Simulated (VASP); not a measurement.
# PbS in VASP: notebook

PbS is run at these levels: PBEsol; tasks: electric field gradients, single point.

Program: VASP 6.6.1. These are calculated values, not measurements. Logs are shortened: lines on timing, memory, paths and dates and some standing lists are left out, and cuts for length are marked.

### 1 The cell of the first run

The cell holds a slab with vacuum, 4 atoms: a = 4.130 Å, b = 4.130 Å, c = 11.759 Å, α = 93.75°, β = 93.75°, γ = 89.21°.

### 2 Electric field gradients, PBEsol

Input file INCAR:

```
SYSTEM = PbS
PREC = Accurate
ENCUT = 520
EDIFF = 1E-8
ISMEAR = -1
SIGMA = 0.01
LREAL = .False.
LASPH = .True.
NELM = 80
ALGO = Normal
ISIF = 2
LWAVE = .False.
LCHARG = .False.
GGA = PS
LEFG = .True.
NBANDS = 28
```

Input file KPOINTS:

```
Automatic mesh
0
Gamma
  7 7 3
  0 0 0
```

Input file POSCAR:

```
PbS
1.0
    2.9405000000     -2.9000000000      0.0000000000
    2.9405000000      2.9000000000      0.0000000000
   -1.0800500000      0.0000000000     11.7092900000
Pb S
2 2
Direct
    0.7756000000      0.7756000000      0.6363800000
    0.2244000000      0.2244000000      0.3636200000
    0.2684000000      0.2684000000      0.5986000000
    0.7316000000      0.7316000000      0.4014000000
```

Potentials or basis: VASP PAW PBE potentials, release 64 (Pb_d, S).

The run is started by

```bash
> cat potpaw_PBE.64/Pb_d/POTCAR potpaw_PBE.64/S/POTCAR > POTCAR
> mpirun -np 1 vasp_std > vasp.out
```

OUTCAR:

```text
SYSTEM = PbS
   PREC = Accurate
   ENCUT = 520
   EDIFF = 1E-8
   ISMEAR = -1
   LREAL = .False.
   LASPH = .True.
   NELM = 80
   ISIF = 2
   GGA = PS

 ion  position               nearest neighbor table
   1  0.776  0.776  0.636-   4 2.75   3 2.93   3 2.93   3 2.97   3 2.98
   2  0.224  0.224  0.364-   3 2.75   4 2.93   4 2.93   4 2.97   4 2.98
   3  0.268  0.268  0.599-   2 2.75   1 2.93   1 2.93   1 2.97   1 2.98
   4  0.732  0.732  0.401-   1 2.75   2 2.93   2 2.93   2 2.97   2 2.98

  LATTYP: Found a base centered monoclinic cell.
 ALAT       =     5.8810000000
 B/A-ratio  =     0.9862268322
 C/A-ratio  =     1.9994891546
 COS(beta)  =    -0.0918488301

  Lattice vectors:

 A1 = (   2.9405000000,  -2.9000000000,   0.0000000000)
 A2 = (   2.9405000000,   2.9000000000,   0.0000000000)
 A3 = (  -1.0800500000,   0.0000000000,  11.7092900000)

Analysis of symmetry for initial positions (statically):
=====================================================================
 Subroutine PRICEL returns:
 Original cell was already a primitive cell.

 Routine SETGRP: Setting up the symmetry group for a
 base centered monoclinic supercell.

 Subroutine GETGRP returns: Found  4 space group operations
 (whereof  4 operations were pure point group operations)
 out of a pool of  4 trial point group operations.

The static configuration has the point symmetry C_2h.

Analysis of symmetry for dynamics (positions and initial velocities):
=====================================================================
 Subroutine PRICEL returns:
 Original cell was already a primitive cell.

 Routine SETGRP: Setting up the symmetry group for a
 base centered monoclinic supercell.

 Subroutine GETGRP returns: Found  4 space group operations
 (whereof  4 operations were pure point group operations)
 out of a pool of  4 trial point group operations.

The dynamic configuration has the point symmetry C_2h.

 Subroutine INISYM returns: Found  4 space group operations
 (whereof  4 operations are pure point group operations),
 and found     1 'primitive' translations

----------------------------------------------------------------------------------------

                                     Primitive cell

  volume of cell :     199.7008

  direct lattice vectors                    reciprocal lattice vectors
     2.940500000 -2.900000000  0.000000000     0.170039109 -0.172413793  0.015684191
     2.940500000  2.900000000  0.000000000     0.170039109  0.172413793  0.015684191
    -1.080050000  0.000000000 11.709290000     0.000000000  0.000000000  0.085402275

  length of vectors
     4.129956447  4.129956447 11.758995718     0.242663983  0.242663983  0.085402275

  position of ions in fractional coordinates (direct lattice)
     0.775600000  0.775600000  0.636380000
     0.224400000  0.224400000  0.363620000
     0.268400000  0.268400000  0.598600000
     0.731600000  0.731600000  0.401400000

  ion indices of the primitive-cell ions
   primitive index   ion index
                 1           1
                 2           2
                 3           3
                 4           4

----------------------------------------------------------------------------------------

 KPOINTS: Automatic mesh

Automatic generation of k-mesh.
 Grid dimensions read from file:
 generate k-points for:    7    7    3

 Generating k-lattice:

  Cartesian coordinates                     Fractional coordinates (reciprocal lattice)
     0.024291301 -0.024630542  0.002240599     0.142857143  0.000000000 -0.000000000
     0.024291301  0.024630542  0.002240599     0.000000000  0.142857143 -0.000000000
[... 41 lines left out ...]
   number of dos      NEDOS =    301   number of ions     NIONS =      4
   total plane-waves  NPLWV =  92160
   dimension x,y,z NGX =    32 NGY =   32 NGZ =   90
   dimension x,y,z NGXF=    64 NGYF=   64 NGZF=  180
   ions per type =               2   2
   NGX,Y,Z   is equivalent  to a cutoff of  12.88, 12.88, 12.72 a.u.
   NGXF,Y,Z  is equivalent  to a cutoff of  25.76, 25.76, 25.45 a.u.
 SYSTEM =  PbS
   PREC   = accura    normal or accurate (medium, high low for compatibility)
   ISTART =      0    job   : 0-new  1-cont  2-samecut
   ICHARG =      2    charge: 1-file 2-atom 10-const
   ISPIN  =      1    spin polarized calculation?
   LNONCOLLINEAR =      F non collinear calculations
   LSORBIT =      F    spin-orbit coupling
   LASPH  =      T    aspherical Exc in radial PAW
   ENCUT  =  520.0 eV  38.22 Ry    6.18 a.u.   7.68  7.68 21.86*2*pi/ulx,y,z
   NELM   =     80;   NELMIN=  2; NELMDL= -5     # of ELM steps
   EDIFF  = 0.1E-07   stopping-criterion for ELM
   LREAL  =      F    real-space projection
   EDIFFG = 0.1E-06   stopping-criterion for IOM
   NSW    =      0    number of steps for IOM
   IBRION =     -1    ionic relax: 0-MD 1-quasi-New 2-CG
   NFREE  =      0    steps in history (QN), initial steepest desc. (CG)
   ISIF   =      2    stress and relaxation
   ISYM   =      2    0-nonsym 1-usesym 2-fastsym
   POTIM  = 0.5000    time-step for ionic-motion
   TEBEG  =    0.0;   TEEND  =   0.0 temperature during run
   PSTRESS=    0.0 pullay stress
   NELECT =      40.0000    total number of electrons
   NUPDOWN=      -1.0000    fix difference up-down
   EMIN   =  10.00;   EMAX   =-10.00  energy-range for DOS
   EFERMI =   0.00;   METHOD = LEGACY
   ISMEAR =    -1;   SIGMA  =   0.01  broadening in eV -4-tet -1-fermi 0-gaus
   EFERMI_NEDOS =   21; number of points for ismear=-14 and -15
   IALGO  =     38    algorithm
   IMIX   =      4    mixing-type and parameters
     AMIX     =   0.40;   BMIX     =  1.00
     AMIX_MAG =   1.60;   BMIX_MAG =  1.00
  volume/ion in A,a.u.               =      49.93       336.91
  Fermi-wavevector in a.u.,A,eV,Ry     =   0.957859  1.810091 12.483262  0.917494
  Thomas-Fermi vector in A             =   2.086915
   LORBIT       =      0    0 simple, 1 ext, 2 COOP (PROOUT), +10 PAW based schemes
   GGA     = PS    functional components
   LHFCALC =     F    Hartree Fock is set to
   AEXX    =    0.0000 exact exchange contribution
   IVDW    =     0    specifies the selected vdW correction
   LEPSILON=     F    determine dielectric tensor
   LRPA    =     F    only Hartree local field effects (RPA)
 non-spin polarized calculation
  energy-cutoff  :      520.00
  volume of cell :      199.70
 maximum number of plane-waves:      5399
   NGX = 15   NGY = 15   NGZ = 43

 number of electron      40.0000009 magnetization

 Free energy of the ion-electron system (eV)
  ---------------------------------------------------
  ext. energy  EPLUGINS =         0.00000000
  ---------------------------------------------------
  free energy    TOTEN  =       -18.41886656 eV

  energy without entropy =      -18.41886656  energy(sigma->0) =      -18.41886656

 E-fermi :   0.8812     XC(G=0):  -5.9525

 val. band max:        0.6252357594   @ k =   0.0000   0.0000   0.0000
 cond. band min:       1.9005683354   @ k =   0.0000   0.0000   0.3333
 fundamental gap:      1.2753325760
 Fermi energy:         0.8812221850

 k-point     1 :       0.0000    0.0000    0.0000
  band No.  band energies     occupation
      1     -15.6587      2.00000
      2     -15.5713      2.00000
      3     -15.5707      2.00000
      4     -15.5623      2.00000
      5     -15.5329      2.00000
      6     -15.5284      2.00000
[... 733 lines left out ...]
     27       5.7876      0.00000
     28       7.2053      0.00000

 [... further k-points ...]

------------------------ aborting loop because EDIFF is reached ----------------------------------------

  FORCE on cell =-STRESS in cart. coord.  units (eV):
  Direction    XX          YY          ZZ          XY          YZ          ZX
  --------------------------------------------------------------------------------------
  -------------------------------------------------------------------------------------
  Total       -1.2455017     -0.1809169     -2.6526819      0.0000000      0.0000000     -0.0125342
  in kB       -9.9925229     -1.4514762    -21.2821755      0.0000000      0.0000000     -0.1005606
  external PRESSURE =     -10.9087249 kB  Pullay stress =       0.0000000 kB

 VOLUME and BASIS-vectors are now :
 -----------------------------------------------------------------------------
  energy-cutoff  :      520.00
  volume of cell :      199.70
      direct lattice vectors                 reciprocal lattice vectors
     2.940500000 -2.900000000  0.000000000     0.170039109 -0.172413793  0.015684191
     2.940500000  2.900000000  0.000000000     0.170039109  0.172413793  0.015684191
    -1.080050000  0.000000000 11.709290000     0.000000000  0.000000000  0.085402275

 POSITION                                       TOTAL-FORCE (eV/Angst)
 -----------------------------------------------------------------------------------
      3.87398      0.00000      7.45156        -0.001437      0.000000     -0.674948
      0.92697      0.00000      4.25773         0.001437      0.000000      0.674948
      0.93194      0.00000      7.00918        -0.003969      0.000000     -0.194268
      3.86901      0.00000      4.70011         0.003969      0.000000      0.194268
 -----------------------------------------------------------------------------------
    total drift:                                0.000000      0.000000      0.000000

  FREE ENERGIE OF THE ION-ELECTRON SYSTEM (eV)
  ---------------------------------------------------
  free  energy   TOTEN  =       -18.4188665617 eV

  energy  without entropy=      -18.4188665617  energy(sigma->0) =      -18.41886656

 Electric field gradients (V/A^2)
---------------------------------------------------------------------
 ion       V_xx      V_yy      V_zz      V_xy      V_xz      V_yz
---------------------------------------------------------------------
   1      92.370    35.118  -127.489    -0.000     0.405     0.000
   2      92.370    35.118  -127.489    -0.000     0.405     0.000
   3       1.690    -0.373    -1.317     0.000     0.228    -0.000
   4       1.690    -0.373    -1.317     0.000     0.228    -0.000
---------------------------------------------------------------------

 Electric field gradients after diagonalization (V/A^2)
 (convention: |V_zz| > |V_xx| > |V_yy|)
----------------------------------------------------------------------
 ion       V_xx      V_yy      V_zz     asymmetry (V_yy - V_xx)/ V_zz
----------------------------------------------------------------------
   1      92.371    35.118  -127.490       0.449
   2      92.371    35.118  -127.490       0.449
   3      -1.334    -0.373     1.707       0.563
   4      -1.334    -0.373     1.707       0.563
----------------------------------------------------------------------

           NMR quadrupolar parameters

 Cq : quadrupolar parameter    Cq=e*Q*V_zz/h
 eta: asymmetry parameters     (V_yy - V_xx)/ V_zz
 Q  : nuclear electric quadrupole moment in mb (millibarn)
----------------------------------------------------------------------
 ion       Cq(MHz)       eta       Q (mb)
----------------------------------------------------------------------
   1      -0.308       0.449       1.000
   2      -0.308       0.449       1.000
   3       0.004       0.563       1.000
   4       0.004       0.563       1.000
----------------------------------------------------------------------
```

Run time: 6.8 min. Hardware: 1 thread of Intel Xeon 8259CL, shared host; peak memory 0.42 GiB.

Results:

| Property | Result |
| --- | --- |
| Free energy | -18.4189 eV |
| Largest force | 0.675 eV/Å |
| Band gap on the k mesh | 1.28 eV |
| Largest electric field gradient by atom | Pb -127.5; S +1.7 V/Å² |

Forces in eV/Å, atoms in the order of the input:
```
Pb  -0.001  0.000 -0.675
Pb   0.001  0.000  0.675
S   -0.004  0.000 -0.194
S    0.004  0.000  0.194
```

Electric field gradients, principal values (V/Å²):
| atom | least | middle | greatest (by size) |
| --- | --- | --- | --- |
| 1 Pb | 35.118 | 92.371 | -127.490 |
| 2 Pb | 35.118 | 92.371 | -127.490 |
| 3 S | -0.373 | -1.334 | 1.707 |
| 4 S | -0.373 | -1.334 | 1.707 |

Caveat: there is no dipole correction, which matters where the two faces differ; without QUAD_EFG the Cq values of the log hold for a quadrupole moment of 1 mb, not for the nuclei; the PAW data sets were made with another functional, which shifts forces and pressure a little; spin-orbit coupling is left out, which moves the levels of the heavy elements.

### 3 Single point, PBEsol

POSCAR is that of step 2.

Input file INCAR.step1:

```
SYSTEM = PbS
PREC     = Accurate       ! precision mode
ENCUT    = 520            ! plane-wave cutoff, eV
EDIFF    = 1E-6           ! SCF threshold, eV
ISMEAR   = -1             ! smearing method
SIGMA    = 0.01           ! smearing width, eV
LREAL    = .FALSE.        ! projectors in reciprocal space
LASPH    = .TRUE.         ! aspherical terms in the spheres
NELM     = 60             ! most SCF steps
ALGO     = Normal         ! electronic algorithm
ISIF     = 2              ! what is computed and relaxed
LWAVE    = .FALSE.        ! write WAVECAR
LCHARG   = .TRUE.         ! write CHGCAR
GGA      = PS             ! functional
NBANDS   = 28             ! bands
```

Input file KPOINTS.step1:

```
Automatic mesh
0
G
  7 7 3
  0 0 0
```

Input file INCAR.step2:

```
SYSTEM = PbS
PREC     = Accurate       ! precision mode
ENCUT    = 520            ! plane-wave cutoff, eV
EDIFF    = 1E-6           ! SCF threshold, eV
ISMEAR   = -5             ! smearing method
SIGMA    = 0.01           ! smearing width, eV
LREAL    = .FALSE.        ! projectors in reciprocal space
LASPH    = .TRUE.         ! aspherical terms in the spheres
NELM     = 60             ! most SCF steps
ALGO     = Normal         ! electronic algorithm
ISIF     = 2              ! what is computed and relaxed
LWAVE    = .FALSE.        ! write WAVECAR
LCHARG   = .FALSE.        ! write CHGCAR
GGA      = PS             ! functional
LORBIT   = 10             ! projections on sites
NBANDS   = 28             ! bands
NEDOS    = 2001           ! points of the DOS
ICHARG   = 11             ! starting density
```

Input file KPOINTS.step2:

```
Automatic mesh
0
G
  11 11 5
  0 0 0
```

Potentials or basis: VASP PAW PBE potentials, release 64 (Pb_d, S).

The run is started by

```bash
> cat potpaw_PBE.64/Pb_d/POTCAR potpaw_PBE.64/S/POTCAR > POTCAR
> cp INCAR.step1 INCAR
> cp KPOINTS.step1 KPOINTS
> mpirun -np 1 vasp_std > vasp.out
> cp INCAR.step2 INCAR
> cp KPOINTS.step2 KPOINTS
> mpirun -np 1 vasp_std > vasp.out
```

Run time: 18 min. Hardware: 1 thread of Intel Xeon 8259CL, shared host; peak memory 0.83 GiB.

The run converged. Its results:

- Valence electrons inside the program's atomic spheres: Pb 11.84; S 3.66

Levels at points of the mesh, in eV from the valence-band top:
```tsv
k point	band 18	band 19	band 20	band 21	band 22	band 23
(0.00, 0.00, 0.00)	-1.46	-1.34	0.00	1.37	3.13	4.85
```

Caveat: there is no dipole correction, which matters where the two faces differ; the PAW data sets were made with another functional, which shifts forces and pressure a little; spin-orbit coupling is left out, which moves the levels of the heavy elements.

[end of part 1 of 2]
